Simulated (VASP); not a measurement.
# YBi3P4 (I-42m) in VASP: single point with PBEsol

Aim: the single point of YBi3P4 with PBEsol.

All numbers are computed with VASP 6.6.1; they aren't measurements. Logs are shortened: lines on timing, memory, paths and dates and some standing lists are left out, and cuts for length are marked.

## Step 1: The cell of the first run

It takes space group I-42m (No. 121, tetragonal). Conventional cell: a = 6.528 Å, b = 6.528 Å, c = 11.860 Å, α = 90.00°, β = 90.00°, γ = 90.00°. Y (site symmetry -42m) has 4 P at 2.70 Å within 3.6 Å. Within 3.6 Å of Bi (site symmetry -4) lie 4 P at 2.75 Å. Bi (site symmetry -42m) has 4 P at 2.76 Å within 3.6 Å. P (site symmetry m) has 1 Y at 2.70 Å and 3 Bi at 2.75 to 2.76 Å within 3.6 Å.

## Step 2: Single point, PBEsol

File INCAR:

```
SYSTEM = YBi3P4
PREC = Accurate ; ENCUT = 520
EDIFF = 1E-6 ; ISMEAR = -1
SIGMA = 0.03 ; LREAL = .False.
LASPH = .True. ; NELM = 80
ALGO = Normal ; ISIF = 2
LWAVE = .False. ; LCHARG = .False.
GGA = PS ; NBANDS = 48
```

File KPOINTS:

```
regular mesh
0
Gamma
  6 6 6
  0 0 0
```

File POSCAR:

```
YBi3P4
1.0
   -3.2637639527      3.2637639527      5.9300096949
    3.2637639527     -3.2637639527      5.9300096949
    3.2637639527      3.2637639527     -5.9300096949
Y Bi P
1 3 4
Direct
    0.0000000000      0.0000000000      0.0000000000
    0.7500000000      0.2500000000      0.5000000000
    0.5000000000      0.5000000000      0.0000000000
    0.2500000000      0.7500000000      0.5000000000
    0.6305834424      0.1226317744      0.0000000000
    0.8773682256      0.8773682256      0.5079516680
    0.3694165576      0.3694165576      0.4920483320
    0.1226317744      0.6305834424      0.0000000000
```

Potentials or basis: VASP PAW PBE potentials, release 64 (Y_sv, Bi_d, P).

Run with:

```sh
> cat potpaw_PBE.64/Y_sv/POTCAR potpaw_PBE.64/Bi_d/POTCAR potpaw_PBE.64/P/POTCAR > POTCAR
> mpirun -np 1 vasp_std > vasp.out
```

OUTCAR:

```text
SYSTEM = YBi3P4
   PREC = Accurate
   ENCUT = 520
   EDIFF = 1E-6
   ISMEAR = -1
   LREAL = .False.
   LASPH = .True.
   NELM = 80
   ISIF = 2
   GGA = PS

 ion  position               nearest neighbor table
   1  0.000  0.000  0.000-   5 2.70   8 2.70   7 2.70   6 2.70
   2  0.750  0.250  0.500-   6 2.75   8 2.75   5 2.75   7 2.75
   3  0.500  0.500  0.000-   7 2.76   6 2.76   8 2.76   5 2.76
   4  0.250  0.750  0.500-   6 2.75   5 2.75   8 2.75   7 2.75
   5  0.631  0.123  0.000-   1 2.70   2 2.75   4 2.75   3 2.76
   6  0.877  0.877  0.508-   1 2.70   2 2.75   4 2.75   3 2.76
   7  0.369  0.369  0.492-   1 2.70   2 2.75   4 2.75   3 2.76
   8  0.123  0.631  0.000-   1 2.70   4 2.75   2 2.75   3 2.76

  LATTYP: Found a body centered tetragonal cell.
 ALAT       =     6.5275279054
 C/A-ratio  =     1.8169235830

  Lattice vectors:

 A1 = (  -3.2637639527,   3.2637639527,   5.9300096949)
 A2 = (   3.2637639527,  -3.2637639527,   5.9300096949)
 A3 = (   3.2637639527,   3.2637639527,  -5.9300096949)

Analysis of symmetry for initial positions (statically):
=====================================================================
 Subroutine PRICEL returns:
 Original cell was already a primitive cell.

 Routine SETGRP: Setting up the symmetry group for a
 body centered tetragonal supercell.

 Subroutine GETGRP returns: Found  8 space group operations
 (whereof  8 operations were pure point group operations)
 out of a pool of 16 trial point group operations.

The static configuration has the point symmetry D_2d.

Analysis of symmetry for dynamics (positions and initial velocities):
=====================================================================
 Subroutine PRICEL returns:
 Original cell was already a primitive cell.

 Routine SETGRP: Setting up the symmetry group for a
 body centered tetragonal supercell.

 Subroutine GETGRP returns: Found  8 space group operations
 (whereof  8 operations were pure point group operations)
 out of a pool of 16 trial point group operations.

The dynamic configuration has the point symmetry D_2d.

 Subroutine INISYM returns: Found  8 space group operations
 (whereof  8 operations are pure point group operations),
 and found     1 'primitive' translations

----------------------------------------------------------------------------------------

[... 102 lines left out ...]
   ENCUT  =  520.0 eV  38.22 Ry    6.18 a.u.  13.97 13.97 13.97*2*pi/ulx,y,z
   NELM   =     80;   NELMIN=  2; NELMDL= -5     # of ELM steps
   EDIFF  = 0.1E-05   stopping-criterion for ELM
   LREAL  =      F    real-space projection
   EDIFFG = 0.1E-04   stopping-criterion for IOM
   NSW    =      0    number of steps for IOM
   IBRION =     -1    ionic relax: 0-MD 1-quasi-New 2-CG
   NFREE  =      0    steps in history (QN), initial steepest desc. (CG)
   ISIF   =      2    stress and relaxation
   ISYM   =      2    0-nonsym 1-usesym 2-fastsym
   POTIM  = 0.5000    time-step for ionic-motion
   TEBEG  =    0.0;   TEEND  =   0.0 temperature during run
   PSTRESS=    0.0 pullay stress
   NELECT =      76.0000    total number of electrons
   NUPDOWN=      -1.0000    fix difference up-down
   EMIN   =  10.00;   EMAX   =-10.00  energy-range for DOS
   EFERMI =   0.00;   METHOD = LEGACY
   ISMEAR =    -1;   SIGMA  =   0.03  broadening in eV -4-tet -1-fermi 0-gaus
   EFERMI_NEDOS =   21; number of points for ismear=-14 and -15
   IALGO  =     38    algorithm
   IMIX   =      4    mixing-type and parameters
     AMIX     =   0.40;   BMIX     =  1.00
     AMIX_MAG =   1.60;   BMIX_MAG =  1.00
  volume/ion in A,a.u.               =      31.58       213.14
  Fermi-wavevector in a.u.,A,eV,Ry     =   1.096887  2.072815 16.369989  1.203160
  Thomas-Fermi vector in A             =   2.233237
   LORBIT       =      0    0 simple, 1 ext, 2 COOP (PROOUT), +10 PAW based schemes
   GGA     = PS    functional components
   LHFCALC =     F    Hartree Fock is set to
   AEXX    =    0.0000 exact exchange contribution
   IVDW    =     0    specifies the selected vdW correction
   LEPSILON=     F    determine dielectric tensor
   LRPA    =     F    only Hartree local field effects (RPA)
 non-spin polarized calculation
  energy-cutoff  :      520.00
  volume of cell :      252.67
 maximum number of plane-waves:      6842
   NGX = 27   NGY = 27   NGZ = 27

 number of electron      76.0000014 magnetization

 Free energy of the ion-electron system (eV)
  ---------------------------------------------------
  ext. energy  EPLUGINS =         0.00000000
  ---------------------------------------------------
  free energy    TOTEN  =       -42.40675073 eV

  energy without entropy =      -42.40319482  energy(sigma->0) =      -42.40497277

 E-fermi :   4.3514     XC(G=0):  -8.8938

 val. band max:        4.2303529453   @ k =  -0.3333   0.5000   0.3333
 cond. band min:       4.3641115276   @ k =   0.1667   0.0000  -0.0000
 fundamental gap:      0.1337585823
 Fermi energy:         4.3514075494

 k-point     1 :       0.0000    0.0000    0.0000
  band No.  band energies     occupation
      1     -38.2752      2.00000
      2     -18.8687      2.00000
      3     -18.8687      2.00000
      4     -18.8554      2.00000
      5     -18.8510      2.00000
      6     -18.8295      2.00000
[... 1213 lines left out ...]
     47       7.5541      0.00000
     48       7.8799      0.00000

 [... further k-points ...]
[... 5 lines left out ...]
  --------------------------------------------------------------------------------------
  -------------------------------------------------------------------------------------
  Total        0.0106360      0.0106360     -0.0312126      0.0000000     -0.0000000      0.0000000
  in kB        0.0674426      0.0674426     -0.1979192      0.0000000     -0.0000000      0.0000000
  external PRESSURE =      -0.0210113 kB  Pullay stress =       0.0000000 kB

 VOLUME and BASIS-vectors are now :
 -----------------------------------------------------------------------------
  energy-cutoff  :      520.00
  volume of cell :      252.67
      direct lattice vectors                 reciprocal lattice vectors
    -3.263763953  3.263763953  5.930009695     0.000000000  0.153197353  0.084316894
     3.263763953 -3.263763953  5.930009695     0.153197353  0.000000000  0.084316894
     3.263763953  3.263763953 -5.930009695     0.153197353  0.153197353  0.000000000

 POSITION                                       TOTAL-FORCE (eV/Angst)
 -----------------------------------------------------------------------------------
      0.00000      0.00000      0.00000         0.000000     -0.000000      0.000000
     -0.00000      3.26376      2.96500        -0.000000     -0.000000      0.000000
      0.00000      0.00000      5.93001         0.000000     -0.000000      0.000000
      3.26376     -0.00000      2.96500        -0.000000     -0.000000      0.000000
     -1.65783      1.65783      4.46657        -0.001557      0.001557      0.001761
      1.65783      1.65783      7.39345         0.001557      0.001557     -0.001761
      1.60593      1.60593      1.46344        -0.001557     -0.001557     -0.001761
      1.65783     -1.65783      4.46657         0.001557     -0.001557      0.001761
 -----------------------------------------------------------------------------------
    total drift:                                0.000001      0.000001      0.000000

  FREE ENERGIE OF THE ION-ELECTRON SYSTEM (eV)
  ---------------------------------------------------
  free  energy   TOTEN  =       -42.4067507328 eV

  energy  without entropy=      -42.4031948166  energy(sigma->0) =      -42.40497277
```

OSZICAR:

```text
N       E                     dE             d eps       ncg     rms          rms(c)
DAV:   1     0.715329268082E+03    0.71533E+03   -0.35888E+04  2880   0.159E+03
DAV:   2     0.484031718107E+02   -0.66693E+03   -0.64735E+03  2936   0.416E+02
DAV:   3    -0.390269373509E+02   -0.87430E+02   -0.83831E+02  3648   0.162E+02
DAV:   4    -0.446426210055E+02   -0.56157E+01   -0.54609E+01  4240   0.383E+01
DAV:   5    -0.450095270312E+02   -0.36691E+00   -0.36612E+00  4728   0.796E+00    0.286E+01
DAV:   6    -0.424233654596E+02    0.25862E+01   -0.72675E+00  3624   0.960E+00    0.182E+01
DAV:   7    -0.424336492317E+02   -0.10284E-01   -0.18393E+00  4240   0.386E+00    0.653E+00
DAV:   8    -0.424117075253E+02    0.21942E-01   -0.33166E-01  3584   0.258E+00    0.671E-01
DAV:   9    -0.424066456917E+02    0.50618E-02   -0.48922E-02  3880   0.943E-01    0.310E-01
DAV:  10    -0.424069236787E+02   -0.27799E-03   -0.49043E-03  3928   0.241E-01    0.187E-01
DAV:  11    -0.424067202827E+02    0.20340E-03   -0.17615E-03  4272   0.191E-01    0.524E-02
DAV:  12    -0.424067433693E+02   -0.23087E-04   -0.17588E-04  3720   0.505E-02    0.302E-02
DAV:  13    -0.424067516086E+02   -0.82393E-05   -0.14743E-05  4000   0.155E-02    0.261E-02
DAV:  14    -0.424067507328E+02    0.87586E-06   -0.78670E-06  3096   0.145E-02
   1 F= -.42406751E+02 E0= -.42404973E+02  d E =-.355592E-02
```

stdout:

```text
POSCAR found type information on POSCAR Y BiP
 POSCAR found :  3 types and       8 ions
 scaLAPACK will be used
 -----------------------------------------------------------------------------
|                                                                             |
|                                                                             |
|     You enforced a specific xc type in the INCAR file but a different       |
|     I HOPE YOU KNOW WHAT YOU ARE DOING!                                     |
|                                                                             |
 -----------------------------------------------------------------------------

 LDA part: xc-table for (Slater+PW92), standard interpolation
 POSCAR, INCAR and KPOINTS ok, starting setup
 FFT: planning ... GRIDC
 FFT: planning ... GRID_SOFT
 FFT: planning ... GRID
 WAVECAR not read
 entering main loop
```

Run time: 5.7 min. Hardware: 1 thread of Intel Xeon 6975P-C (Granite Rapids), shared host; peak memory 0.65 GiB.

What came out:

```yaml
Free_energy: -42.4068 eV
Pressure: 0.0 GPa
Band_gap_on_the_k_mesh: zero (bands 38 and 39 overlap by 0.60 eV)
```

Forces in eV/Å, atoms in the order of the input:
```
Y    0.000  0.000  0.000
Bi   0.000  0.000  0.000
Bi   0.000  0.000  0.000
Bi   0.000  0.000  0.000
P   -0.002  0.002  0.002
P    0.002  0.002 -0.002
P   -0.002 -0.002 -0.002
P    0.002 -0.002  0.002
```

Caveat: the PAW data sets were made with another functional, which shifts forces and pressure a little; spin-orbit coupling is left out, which moves the levels of the heavy elements.

The gap in the log of VASP goes by the Fermi energy; the results here count the filled bands.